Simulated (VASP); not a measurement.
Runs of VASP 6.6.1 on B. The structure is that of space group P6_3/mmc (No. 194), or close to it. The cells are those of the table. This isn't the form of B at room conditions, which is rhombohedral.

```tsv
cell	gap on the mesh (eV)	pressure (GPa)
a = 1.710, b = 1.710, c = 7.169 Å, angles 90.0, 90.0, 120.0°, 2 atoms	none	-0.9
a = 1.754, b = 1.754, c = 7.355 Å, angles 90.0, 90.0, 120.0°, 2 atoms	none	(a)
a = 1.776, b = 1.776, c = 7.445 Å, angles 90.0, 90.0, 120.0°, 2 atoms	none	-18.1
a = 1.687, b = 1.687, c = 7.072 Å, angles 90.0, 90.0, 120.0°, 2 atoms	none	7.5
```

Alike in all rows: task single point; level PBEsol; potentials or basis VASP PAW PBE potentials, release 64 (B); no spin polarisation; k mesh 23 × 23 × 5; cutoff (eV) 500; smearing fermi-dirac 0.1 eV.

Q: Fill in the values left out.

A: (a) -13.5.

Caveats: the PAW data sets were made with another functional, which shifts forces and pressure a little; this functional lacks dispersion, which binds layers or chains, so the pressure and a relaxed spacing across them are unreliable; the stress differs along the axes, from -20 to -1 GPa (at least some runs); the stress differs along the axes, from -26 to -1 GPa (at least some runs); the stress differs along the axes, from -0 to 11 GPa (at least some runs).

A gap of «none» marks levels without a gap at the run's occupations.

Cost: 4 timed runs behind this (PBEsol single point; inputs of 2 atoms) took 8.4 to 17 s of wall time each, on one MPI rank of Intel Xeon 8259CL. Launch command: `mpirun -np 1 vasp_std > vasp.out`. The hosts were shared with other jobs.
